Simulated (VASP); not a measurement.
# Ta (R-3m) in VASP: a series of runs

Runs on Ta. Level: PBE. Tasks: electric field gradients.

Everything below comes from runs of VASP 6.6.1. Logs are shortened: lines on timing, memory, paths and dates and some standing lists are left out, and cuts for length are marked.

### Step 1. The cell of the first run

Symmetry: R-3m, No. 166, trigonal system. Conventional cell: a = 4.732 Å, b = 4.732 Å, c = 2.833 Å, α = 90.00°, β = 90.00°, γ = 120.00°. Ta (site symmetry -3m) has 14 Ta at 2.83 to 3.32 Å within 3.7 Å.

### Step 2. Electric field gradients, PBE (equal xy, yz and zx shear strains of -1.5 %)

File INCAR:

```
PREC = Accurate
ENCUT = 520
EDIFF = 1E-8
ISMEAR = -1
SIGMA = 0.08
LREAL = False
LASPH = True
NELM = 60
ALGO = Normal
ISIF = 2
LWAVE = False
LCHARG = False
GGA = PE
LEFG = True
NBANDS = 12
```

File KPOINTS:

```
regular mesh
0
Gamma
  16 16 16
```

File POSCAR:

```
Ta
1.0
   -1.6853546339      1.6604479152      1.6604479152
    1.6604479152     -1.6853546339      1.6604479152
    1.6604479152      1.6604479152     -1.6853546339
Ta
1
Direct
    0.0000000000      0.0000000000      0.0000000000
```

Potentials or basis: VASP PAW PBE potentials, release 64 (Ta_pv).

On the command line:

```
$ cat potpaw_PBE.64/Ta_pv/POTCAR > POTCAR
$ mpirun -np 1 vasp_std > vasp.out
```

OUTCAR:

```text
PREC = Accurate
   ENCUT = 520
   EDIFF = 1E-8
   ISMEAR = -1
   LREAL = False
   LASPH = True
   NELM = 60
   ISIF = 2
   GGA = PE

 ion  position               nearest neighbor table
   1  0.000  0.000  0.000-

  LATTYP: Found a trigonal (rhomboedric) cell.
 ALAT       =     2.8904315941
 COS(alpha) =    -0.3399087526

  Lattice vectors:

 A1 = (  -1.6853546339,   1.6604479152,   1.6604479152)
 A2 = (   1.6604479152,  -1.6853546339,   1.6604479152)
 A3 = (   1.6604479152,   1.6604479152,  -1.6853546339)

Analysis of symmetry for initial positions (statically):
=====================================================================
 Subroutine PRICEL returns:
 Original cell was already a primitive cell.

 Routine SETGRP: Setting up the symmetry group for a
 trigonal (rhombohedral) supercell.

 Subroutine GETGRP returns: Found 12 space group operations
 (whereof 12 operations were pure point group operations)
 out of a pool of 12 trial point group operations.

The static configuration has the point symmetry D_3d.

Analysis of symmetry for dynamics (positions and initial velocities):
=====================================================================
 Subroutine PRICEL returns:
 Original cell was already a primitive cell.

 Routine SETGRP: Setting up the symmetry group for a
 trigonal (rhombohedral) supercell.

 Subroutine GETGRP returns: Found 12 space group operations
 (whereof 12 operations were pure point group operations)
 out of a pool of 12 trial point group operations.

The dynamic configuration has the point symmetry D_3d.

 Subroutine INISYM returns: Found 12 space group operations
 (whereof 12 operations are pure point group operations),
 and found     1 'primitive' translations

----------------------------------------------------------------------------------------

                                     Primitive cell

  volume of cell :      18.3089

  direct lattice vectors                    reciprocal lattice vectors
    -1.685354634  1.660447915  1.660447915     0.004551502  0.303433455  0.303433455
     1.660447915 -1.685354634  1.660447915     0.303433455  0.004551502  0.303433455
     1.660447915  1.660447915 -1.685354634     0.303433455  0.303433455  0.004551502

  length of vectors
     2.890431594  2.890431594  2.890431594     0.429143844  0.429143844  0.429143844

  position of ions in fractional coordinates (direct lattice)
     0.000000000  0.000000000  0.000000000

  ion indices of the primitive-cell ions
   primitive index   ion index
                 1           1

----------------------------------------------------------------------------------------

 KPOINTS: regular mesh

Automatic generation of k-mesh.
 Grid dimensions read from file:
 generate k-points for:   16   16   16

 Generating k-lattice:

  Cartesian coordinates                     Fractional coordinates (reciprocal lattice)
     0.000284469  0.018964591  0.018964591     0.062500000  0.000000000  0.000000000
     0.018964591  0.000284469  0.018964591     0.000000000  0.062500000  0.000000000
     0.018964591  0.018964591  0.000284469    -0.000000000 -0.000000000  0.062500000

  Length of vectors
     0.026821490  0.026821490  0.026821490

  Shift w.r.t. Gamma in fractional coordinates (k-lattice)
     0.000000000  0.000000000  0.000000000

 Subroutine IBZKPT returns following result:
 ===========================================

 Found    417 irreducible k-points:

 Following reciprocal coordinates:
            Coordinates               Weight
  0.000000  0.000000  0.000000      1.000000
  0.062500  0.000000  0.000000      6.000000
  0.125000  0.000000  0.000000      6.000000
  0.187500  0.000000  0.000000      6.000000
  0.250000  0.000000  0.000000      6.000000
  0.312500  0.000000  0.000000      6.000000
[... 16 lines left out ...]
 -0.125000  0.062500  0.000000     12.000000
 -0.062500  0.062500  0.000000      6.000000
 [... further k-points ...]
   k-points           NKPTS =    417   k-points in BZ     NKDIM =    417   number of bands    NBANDS=     12
   number of dos      NEDOS =    301   number of ions     NIONS =      1
   total plane-waves  NPLWV =  13824
   dimension x,y,z NGX =    24 NGY =   24 NGZ =   24
   dimension x,y,z NGXF=    48 NGYF=   48 NGZF=   48
   ions per type =               1
   NGX,Y,Z   is equivalent  to a cutoff of  13.80, 13.80, 13.80 a.u.
   NGXF,Y,Z  is equivalent  to a cutoff of  27.61, 27.61, 27.61 a.u.
 SYSTEM =  unknown system
   PREC   = accura    normal or accurate (medium, high low for compatibility)
   ISTART =      0    job   : 0-new  1-cont  2-samecut
   ICHARG =      2    charge: 1-file 2-atom 10-const
   ISPIN  =      1    spin polarized calculation?
   LNONCOLLINEAR =      F non collinear calculations
   LSORBIT =      F    spin-orbit coupling
   LASPH  =      T    aspherical Exc in radial PAW
   ENCUT  =  520.0 eV  38.22 Ry    6.18 a.u.   5.37  5.37  5.37*2*pi/ulx,y,z
   NELM   =     60;   NELMIN=  2; NELMDL= -5     # of ELM steps
   EDIFF  = 0.1E-07   stopping-criterion for ELM
   LREAL  =      F    real-space projection
   EDIFFG = 0.1E-06   stopping-criterion for IOM
   NSW    =      0    number of steps for IOM
   IBRION =     -1    ionic relax: 0-MD 1-quasi-New 2-CG
   NFREE  =      0    steps in history (QN), initial steepest desc. (CG)
   ISIF   =      2    stress and relaxation
   ISYM   =      2    0-nonsym 1-usesym 2-fastsym
   POTIM  = 0.5000    time-step for ionic-motion
   TEBEG  =    0.0;   TEEND  =   0.0 temperature during run
   PSTRESS=    0.0 pullay stress
   NELECT =      11.0000    total number of electrons
   NUPDOWN=      -1.0000    fix difference up-down
   EMIN   =  10.00;   EMAX   =-10.00  energy-range for DOS
   EFERMI =   0.00;   METHOD = LEGACY
   ISMEAR =    -1;   SIGMA  =   0.08  broadening in eV -4-tet -1-fermi 0-gaus
   EFERMI_NEDOS =   21; number of points for ismear=-14 and -15
   IALGO  =     38    algorithm
   IMIX   =      4    mixing-type and parameters
     AMIX     =   0.40;   BMIX     =  1.00
     AMIX_MAG =   1.60;   BMIX_MAG =  1.00
  volume/ion in A,a.u.               =      18.31       123.55
  Fermi-wavevector in a.u.,A,eV,Ry     =   1.381397  2.610461 25.963404  1.908256
  Thomas-Fermi vector in A             =   2.506185
   LORBIT       =      0    0 simple, 1 ext, 2 COOP (PROOUT), +10 PAW based schemes
   GGA     = PE    functional components
   LHFCALC =     F    Hartree Fock is set to
   AEXX    =    0.0000 exact exchange contribution
   IVDW    =     0    specifies the selected vdW correction
   LEPSILON=     F    determine dielectric tensor
   LRPA    =     F    only Hartree local field effects (RPA)
 non-spin polarized calculation
  energy-cutoff  :      520.00
  volume of cell :       18.31
 maximum number of plane-waves:       513
 NGX is ok and might be reduce to    24
   NGX = 11   NGY = 11   NGZ = 11

 number of electron      11.0000000 magnetization

 Free energy of the ion-electron system (eV)
  ---------------------------------------------------
  ext. energy  EPLUGINS =         0.00000000
  ---------------------------------------------------
  free energy    TOTEN  =       -11.82260809 eV

  energy without entropy =      -11.79227006  energy(sigma->0) =      -11.80743907

 E-fermi :   5.3524     XC(G=0): -12.5345

 val. band max:        5.3506772450   @ k =  -0.2500   0.0625   0.0000
 cond. band min:       5.3539707192   @ k =  -0.4375   0.3750   0.1250
 fundamental gap:      0.0032934741
 Fermi energy:         5.3524077311

 k-point     1 :       0.0000    0.0000    0.0000
  band No.  band energies     occupation
      1     -27.8067      2.00000
      2     -27.8067      2.00000
      3     -27.7380      2.00000
      4      -2.4979      2.00000
      5       5.8463      0.00416
      6       6.1967      0.00005
      7       6.1967      0.00005
      8       9.3190      0.00000
      9       9.3190      0.00000
     10      20.0102      0.00000
     11      20.4320      0.00000
     12      20.4320      0.00000

 k-point     2 :       0.0625    0.0000    0.0000
  band No.  band energies     occupation
      1     -27.8335      2.00000
      2     -27.8066      2.00000
      3     -27.7740      2.00000
      4      -2.3235      2.00000
      5       5.9346      0.00138
      6       6.0816      0.00022
      7       6.2639      0.00002
      8       9.1122      0.00000
      9       9.3106      0.00000
     10      19.9924      0.00000
     11      20.2073      0.00000
     12      20.7120      0.00000

 k-point     3 :       0.1250    0.0000    0.0000
  band No.  band energies     occupation
      1     -27.9464      2.00000
      2     -27.8377      2.00000
      3     -27.8066      2.00000
      4      -1.8230      2.00000
      5       5.7710      0.01062
      6       5.9298      0.00147
      7       6.6741      0.00000
      8       8.7086      0.00000
      9       9.3008      0.00000
     10      19.9921      0.00000
     11      20.6529      0.00000
     12      21.5530      0.00000
[... 286 lines left out ...]
 k-point    23 :      -0.1250    0.0625    0.0000
  band No.  band energies     occupation
      1     -27.9287      2.00000
      2     -27.8219      2.00000
      3     -27.7744      2.00000
      4      -1.9967      2.00000
      5       5.7221      0.01950
      6       5.9094      0.00189
      7       6.6684      0.00000
      8       8.8461      0.00000
      9       9.3770      0.00000
     10      19.9922      0.00000
     11      20.7340      0.00000
     12      21.0985      0.00000

 k-point    24 :      -0.0625    0.0625    0.0000
  band No.  band energies     occupation
      1     -27.8511      2.00000
      2     -27.8164      2.00000
      3     -27.7420      2.00000
      4      -2.3295      2.00000
      5       5.7680      0.01103
      6       6.1213      0.00013
      7       6.3598      0.00001
      8       9.1655      0.00000
      9       9.3258      0.00000
     10      19.9924      0.00000
     11      20.3988      0.00000
     12      20.5714      0.00000

 [... further k-points ...]

------------------------ aborting loop because EDIFF is reached ----------------------------------------

  FORCE on cell =-STRESS in cart. coord.  units (eV):
  Direction    XX          YY          ZZ          XY          YZ          ZX
  --------------------------------------------------------------------------------------
  -------------------------------------------------------------------------------------
  Total        0.0205326      0.0205326      0.0205326      0.1144164      0.1144164      0.1144164
  in kB        1.7967721      1.7967721      1.7967721     10.0123696     10.0123696     10.0123696
  external PRESSURE =       1.7967721 kB  Pullay stress =       0.0000000 kB

 VOLUME and BASIS-vectors are now :
 -----------------------------------------------------------------------------
  energy-cutoff  :      520.00
  volume of cell :       18.31
      direct lattice vectors                 reciprocal lattice vectors
    -1.685354634  1.660447915  1.660447915     0.004551502  0.303433455  0.303433455
     1.660447915 -1.685354634  1.660447915     0.303433455  0.004551502  0.303433455
     1.660447915  1.660447915 -1.685354634     0.303433455  0.303433455  0.004551502

 POSITION                                       TOTAL-FORCE (eV/Angst)
 -----------------------------------------------------------------------------------
      0.00000      0.00000      0.00000        -0.000000      0.000000     -0.000000
 -----------------------------------------------------------------------------------
    total drift:                               -0.000000      0.000000     -0.000000

  FREE ENERGIE OF THE ION-ELECTRON SYSTEM (eV)
  ---------------------------------------------------
  free  energy   TOTEN  =       -11.8226080868 eV

  energy  without entropy=      -11.7922700570  energy(sigma->0) =      -11.80743907

 Electric field gradients (V/A^2)
---------------------------------------------------------------------
 ion       V_xx      V_yy      V_zz      V_xy      V_xz      V_yz
---------------------------------------------------------------------
   1      -0.000    -0.000     0.000    14.771    14.771    14.771
---------------------------------------------------------------------

 Electric field gradients after diagonalization (V/A^2)
 (convention: |V_zz| > |V_xx| > |V_yy|)
----------------------------------------------------------------------
 ion       V_xx      V_yy      V_zz     asymmetry (V_yy - V_xx)/ V_zz
----------------------------------------------------------------------
   1     -14.771   -14.771    29.541       0.000
----------------------------------------------------------------------

           NMR quadrupolar parameters

 Cq : quadrupolar parameter    Cq=e*Q*V_zz/h
 eta: asymmetry parameters     (V_yy - V_xx)/ V_zz
 Q  : nuclear electric quadrupole moment in mb (millibarn)
----------------------------------------------------------------------
 ion       Cq(MHz)       eta       Q (mb)
----------------------------------------------------------------------
   1       0.071       0.000       1.000
----------------------------------------------------------------------
```

Wall time 94 s (1 thread of Intel Xeon 8259CL, shared host); peak memory 0.21 GiB.

What came out:

| Quantity | Value |
| --- | --- |
| Free energy | -11.8226 eV |
| Pressure | 0.2 GPa |
| Band gap on the k mesh | zero (an odd number of electrons rules out a gap without spin polarisation) |
| Largest electric field gradient by atom | Ta +29.5 V/Å² |

Levels at points of the mesh, in eV from the Fermi level:
```
           k point  band 4  band 5  band 6  band 7  band 8  band 9
(0.00, 0.00, 0.00)   -7.85    0.49    0.84    0.84    3.97    3.97
(0.50, 0.00, 0.00)   -4.28   -1.46    1.63    3.73    4.71    7.71
(0.50, 0.50, 0.00)   -4.32   -1.53    1.40    3.93    4.95    7.54
(0.50, 0.50, 0.50)   -3.70   -3.70    6.55    6.55    7.01    8.43
```

Electric field gradients, principal values (V/Å²):
| atom | least | middle | greatest (by size) |
| --- | --- | --- | --- |
| 1 Ta | -14.771 | -14.771 | 29.541 |

Caveat: the cell differs from its parent crystal (equal xy, yz and zx shear strains of -1.5 %); without QUAD_EFG the Cq values of the log hold for a quadrupole moment of 1 mb, not for the nuclei; spin-orbit coupling is left out, which moves the levels of the heavy elements.

(Part 1 of 2 ends here.)
